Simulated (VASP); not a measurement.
# CeO2 (Fm-3m) in VASP: single point with PBEsol

Aim: the single point of CeO2 with PBEsol.

All numbers are computed with VASP 6.6.1; they aren't measurements. Logs are shortened: lines on timing, memory, paths and dates and some standing lists are left out, and cuts for length are marked.

### Step 1. The cell of the first run

It takes space group Fm-3m (No. 225, cubic). Conventional cell: a = 5.407 Å, b = 5.407 Å, c = 5.407 Å, α = 90.00°, β = 90.00°, γ = 90.00°. Ce (site symmetry m-3m) has 8 O at 2.34 Å within 3.1 Å. Within 3.1 Å of O (site symmetry -43m) lie 4 Ce at 2.34 Å and 6 O at 2.70 Å.

### Step 2. Single point, PBEsol, collinear spin, ferromagnetic start

File INCAR:

```
ALGO = Normal ; EDIFF = 1E-6
ENCUT = 600 ; GGA = PS
GGA_COMPAT = F ; ISIF = 2
ISMEAR = -1 ; ISPIN = 2
LASPH = T ; LCHARG = F
LMAXMIX = 6 ; LORBIT = 11
LREAL = F ; LWAVE = F
MAGMOM = 1 0 0 ; NBANDS = 23
NELM = 200 ; PREC = Accurate
SIGMA = 0.02
```

File KPOINTS:

```
k-points
0
Gamma
  6 6 6
```

File POSCAR:

```
CeO2
1.0
    0.0000000000      2.7036500000      2.7036500000
    2.7036500000      0.0000000000      2.7036500000
    2.7036500000      2.7036500000      0.0000000000
Ce O
1 2
Direct
    0.0000000000      0.0000000000      0.0000000000
    0.2500000000      0.2500000000      0.2500000000
    0.7500000000      0.7500000000      0.7500000000
```

Potentials or basis: VASP PAW PBE potentials, release 64 (Ce, O).

Run with:

```bash
> cat potpaw_PBE.64/Ce/POTCAR potpaw_PBE.64/O/POTCAR > POTCAR
> mpirun -np 1 vasp_std > vasp.out
```

OUTCAR:

```text
EDIFF = 1E-6
   ENCUT = 600
   GGA = PS
   ISIF = 2
   ISMEAR = -1
   ISPIN = 2
   LASPH = T
   LORBIT = 11
   LREAL = F
   NELM = 200
   PREC = Accurate

 ion  position               nearest neighbor table
   1  0.000  0.000  0.000-   3 2.34   3 2.34   3 2.34   2 2.34   3 2.34   2 2.34   2 2.34   2 2.34

   2  0.250  0.250  0.250-   1 2.34   1 2.34   1 2.34   1 2.34
   3  0.750  0.750  0.750-   1 2.34   1 2.34   1 2.34   1 2.34

  LATTYP: Found a face centered cubic cell.
 ALAT       =     5.4073000000

  Lattice vectors:

 A1 = (   0.0000000000,   2.7036500000,   2.7036500000)
 A2 = (   2.7036500000,   0.0000000000,   2.7036500000)
 A3 = (   2.7036500000,   2.7036500000,   0.0000000000)

Analysis of symmetry for initial positions (statically):
=====================================================================
 Subroutine PRICEL returns:
 Original cell was already a primitive cell.

 Routine SETGRP: Setting up the symmetry group for a
 face centered cubic supercell.

 Subroutine GETGRP returns: Found 48 space group operations
 (whereof 48 operations were pure point group operations)
 out of a pool of 48 trial point group operations.

The static configuration has the point symmetry O_h .

Analysis of symmetry for dynamics (positions and initial velocities):
=====================================================================
 Subroutine PRICEL returns:
 Original cell was already a primitive cell.

 Routine SETGRP: Setting up the symmetry group for a
 face centered cubic supercell.

 Subroutine GETGRP returns: Found 48 space group operations
 (whereof 48 operations were pure point group operations)
 out of a pool of 48 trial point group operations.

The dynamic configuration has the point symmetry O_h .

Analysis of structural, dynamic, and magnetic symmetry:
=====================================================================
 Subroutine PRICEL returns:
 Original cell was already a primitive cell.

 Routine SETGRP: Setting up the symmetry group for a
 face centered cubic supercell.

 Subroutine GETGRP returns: Found 48 space group operations
 (whereof 48 operations were pure point group operations)
 out of a pool of 48 trial point group operations.

The overall configuration has the point symmetry O_h .

 Subroutine INISYM returns: Found 48 space group operations
 (whereof 48 operations are pure point group operations),
 and found     1 'primitive' translations

----------------------------------------------------------------------------------------

                                     Primitive cell

  volume of cell :      39.5259

  direct lattice vectors                    reciprocal lattice vectors
     0.000000000  2.703650000  2.703650000    -0.184935180  0.184935180  0.184935180
     2.703650000  0.000000000  2.703650000     0.184935180 -0.184935180  0.184935180
     2.703650000  2.703650000  0.000000000     0.184935180  0.184935180 -0.184935180

  length of vectors
     3.823538498  3.823538498  3.823538498     0.320317128  0.320317128  0.320317128

  position of ions in fractional coordinates (direct lattice)
     0.000000000  0.000000000  0.000000000
     0.250000000  0.250000000  0.250000000
     0.750000000  0.750000000  0.750000000

  ion indices of the primitive-cell ions
   primitive index   ion index
                 1           1
                 2           2
                 3           3

----------------------------------------------------------------------------------------

 KPOINTS: k-points

Automatic generation of k-mesh.
 Grid dimensions read from file:
 generate k-points for:    6    6    6

 Generating k-lattice:

  Cartesian coordinates                     Fractional coordinates (reciprocal lattice)
    -0.030822530  0.030822530  0.030822530     0.166666667  0.000000000  0.000000000
     0.030822530 -0.030822530  0.030822530     0.000000000  0.166666667  0.000000000
     0.030822530  0.030822530 -0.030822530     0.000000000  0.000000000  0.166666667

  Length of vectors
     0.053386188  0.053386188  0.053386188

  Shift w.r.t. Gamma in fractional coordinates (k-lattice)
     0.000000000  0.000000000  0.000000000

 Subroutine IBZKPT returns following result:
 ===========================================

 Found     16 irreducible k-points:

 Following reciprocal coordinates:
            Coordinates               Weight
  0.000000  0.000000  0.000000      1.000000
  0.166667  0.000000  0.000000      8.000000
  0.333333  0.000000  0.000000      8.000000
  0.500000  0.000000  0.000000      4.000000
  0.166667  0.166667  0.000000      6.000000
  0.333333  0.166667  0.000000     24.000000
[... 8 lines left out ...]
 -0.333333  0.333333  0.166667     24.000000
 -0.333333  0.500000  0.166667     12.000000
   k-points           NKPTS =     16   k-points in BZ     NKDIM =     16   number of bands    NBANDS=     23
   number of dos      NEDOS =    301   number of ions     NIONS =      3
   total plane-waves  NPLWV =  32768
   dimension x,y,z NGX =    32 NGY =   32 NGZ =   32
   dimension x,y,z NGXF=    64 NGYF=   64 NGZF=   64
   ions per type =               1   2
   NGX,Y,Z   is equivalent  to a cutoff of  13.91, 13.91, 13.91 a.u.
   NGXF,Y,Z  is equivalent  to a cutoff of  27.83, 27.83, 27.83 a.u.
 SYSTEM =  unknown system
   PREC   = accura    normal or accurate (medium, high low for compatibility)
   ISTART =      0    job   : 0-new  1-cont  2-samecut
   ICHARG =      2    charge: 1-file 2-atom 10-const
   ISPIN  =      2    spin polarized calculation?
   LNONCOLLINEAR =      F non collinear calculations
   LSORBIT =      F    spin-orbit coupling
   LASPH  =      T    aspherical Exc in radial PAW
   ENCUT  =  600.0 eV  44.10 Ry    6.64 a.u.   7.64  7.64  7.64*2*pi/ulx,y,z
   NELM   =    200;   NELMIN=  2; NELMDL= -5     # of ELM steps
   EDIFF  = 0.1E-05   stopping-criterion for ELM
   LREAL  =      F    real-space projection
   EDIFFG = 0.1E-04   stopping-criterion for IOM
   NSW    =      0    number of steps for IOM
   IBRION =     -1    ionic relax: 0-MD 1-quasi-New 2-CG
   NFREE  =      0    steps in history (QN), initial steepest desc. (CG)
   ISIF   =      2    stress and relaxation
   ISYM   =      2    0-nonsym 1-usesym 2-fastsym
   POTIM  = 0.5000    time-step for ionic-motion
   TEBEG  =    0.0;   TEEND  =   0.0 temperature during run
   PSTRESS=    0.0 pullay stress
   NELECT =      24.0000    total number of electrons
   NUPDOWN=      -1.0000    fix difference up-down
   EMIN   =  10.00;   EMAX   =-10.00  energy-range for DOS
   EFERMI =   0.00;   METHOD = LEGACY
   ISMEAR =    -1;   SIGMA  =   0.02  broadening in eV -4-tet -1-fermi 0-gaus
   EFERMI_NEDOS =   21; number of points for ismear=-14 and -15
   IALGO  =     38    algorithm
   IMIX   =      4    mixing-type and parameters
     AMIX     =   0.40;   BMIX     =  1.00
     AMIX_MAG =   1.60;   BMIX_MAG =  1.00
  volume/ion in A,a.u.               =      13.18        88.91
  Fermi-wavevector in a.u.,A,eV,Ry     =   1.386282  2.619692 26.147357  1.921777
  Thomas-Fermi vector in A             =   2.510612
   LORBIT       =     11    0 simple, 1 ext, 2 COOP (PROOUT), +10 PAW based schemes
   GGA     = PS    functional components
   LHFCALC =     F    Hartree Fock is set to
   AEXX    =    0.0000 exact exchange contribution
   IVDW    =     0    specifies the selected vdW correction
   LEPSILON=     F    determine dielectric tensor
   LRPA    =     F    only Hartree local field effects (RPA)
 spin polarized calculation
  energy-cutoff  :      600.00
  volume of cell :       39.53
 maximum number of plane-waves:      1363
 NGX is ok and might be reduce to    32

 number of electron      23.9999997 magnetization      -0.0000508

 number of electron      23.9999997 magnetization       0.0000012

 Free energy of the ion-electron system (eV)
  ---------------------------------------------------
  ext. energy  EPLUGINS =         0.00000000
  ---------------------------------------------------
  free energy    TOTEN  =       -27.54854361 eV

  energy without entropy =      -27.54854361  energy(sigma->0) =      -27.54854361

 E-fermi :   5.5684     XC(G=0): -11.6062

 val. band max:        5.1153255041   @ k =   0.5000   0.3333   0.1667
 cond. band min:       7.1887526871   @ k =   0.5000   0.0000   0.0000
 fundamental gap:      2.0734271830
 Fermi energy:         5.5683539254

 spin component 1

 k-point     1 :       0.0000    0.0000    0.0000
  band No.  band energies     occupation
      1     -27.1785      1.00000
      2     -11.0352      1.00000
      3     -10.0586      1.00000
      4      -9.3179      1.00000
      5      -9.3179      1.00000
      6      -9.3179      1.00000
[... 15 lines left out ...]
     22      12.0303      0.00000
     23      17.6048      0.00000
[... 366 lines left out ...]
  band No.  band energies     occupation
      1     -26.8877      1.00000
      2     -13.1786      1.00000
      3     -12.1109      1.00000
      4      -9.9655      1.00000
      5      -8.4037      1.00000
      6      -6.7718      1.00000
[... 15 lines left out ...]
     22      13.8416      0.00000
     23      14.8770      0.00000
 Fermi energy:         5.5683539254

 spin component 2

 k-point     1 :       0.0000    0.0000    0.0000
  band No.  band energies     occupation
      1     -27.1785      1.00000
      2     -11.0352      1.00000
      3     -10.0586      1.00000
      4      -9.3179      1.00000
      5      -9.3179      1.00000
      6      -9.3179      1.00000
[... 15 lines left out ...]
     22      12.0303      0.00000
     23      17.6048      0.00000
[... 367 lines left out ...]
      1     -26.8877      1.00000
      2     -13.1786      1.00000
      3     -12.1109      1.00000
      4      -9.9655      1.00000
      5      -8.4037      1.00000
      6      -6.7718      1.00000
[... 15 lines left out ...]
     22      13.8416      0.00000
     23      14.8770      0.00000

------------------------ aborting loop because EDIFF is reached ----------------------------------------

  FORCE on cell =-STRESS in cart. coord.  units (eV):
  Direction    XX          YY          ZZ          XY          YZ          ZX
  --------------------------------------------------------------------------------------
  -------------------------------------------------------------------------------------
  Total       -0.2584657     -0.2584657     -0.2584657     -0.0000000     -0.0000000     -0.0000000
  in kB      -10.4768820    -10.4768820    -10.4768820     -0.0000000     -0.0000000     -0.0000000
  external PRESSURE =     -10.4768820 kB  Pullay stress =       0.0000000 kB

 VOLUME and BASIS-vectors are now :
 -----------------------------------------------------------------------------
  energy-cutoff  :      600.00
  volume of cell :       39.53
      direct lattice vectors                 reciprocal lattice vectors
     0.000000000  2.703650000  2.703650000    -0.184935180  0.184935180  0.184935180
     2.703650000  0.000000000  2.703650000     0.184935180 -0.184935180  0.184935180
     2.703650000  2.703650000  0.000000000     0.184935180  0.184935180 -0.184935180

 POSITION                                       TOTAL-FORCE (eV/Angst)
 -----------------------------------------------------------------------------------
      0.00000      0.00000      0.00000        -0.000000     -0.000000      0.000000
      1.35183      1.35183      1.35183        -0.000000     -0.000000     -0.000000
      4.05548      4.05548      4.05548         0.000000      0.000000      0.000000
 -----------------------------------------------------------------------------------
    total drift:                                0.000000     -0.000000      0.000000

  FREE ENERGIE OF THE ION-ELECTRON SYSTEM (eV)
  ---------------------------------------------------
  free  energy   TOTEN  =       -27.5485436113 eV

  energy  without entropy=      -27.5485436113  energy(sigma->0) =      -27.54854361

 total charge

# of ion       s       p       d       f       tot
--------------------------------------------------
    1        2.014   5.792   0.910   0.962   9.678
    2        1.569   3.425   0.000   0.000   4.993
    3        1.569   3.425   0.000   0.000   4.993
--------------------------------------------------
tot          5.151  12.641   0.910   0.962  19.665

 magnetization (x)

# of ion       s       p       d       f       tot
--------------------------------------------------
    1       -0.000   0.000  -0.000   0.000  -0.000
    2        0.000   0.000   0.000   0.000   0.000
    3        0.000   0.000   0.000   0.000   0.000
--------------------------------------------------
tot         -0.000   0.000  -0.000   0.000   0.000
```

Run time: 65 s. Hardware: 1 thread of Intel Xeon (Emerald Rapids), shared host; peak memory 0.22 GiB.

Results:

| Property | Result |
| --- | --- |
| Free energy | -27.5485 eV |
| Pressure | -1.0 GPa |
| Band gap on the k mesh | 2.07 eV (least direct gap 2.15 eV) |
| Net moment | 0.00 μB per cell |
| Valence electrons inside the program's atomic spheres | Ce 9.68; O 4.99 |

Caveat: the magnetic or orbital state may not be the lowest; the moments typed at the start vanished in this run; the PAW data sets were made with another functional, which shifts forces and pressure a little; spin-orbit coupling is left out, which moves the levels of the heavy elements. A hybrid or GW would open this gap; PBEsol tends to underestimate it.
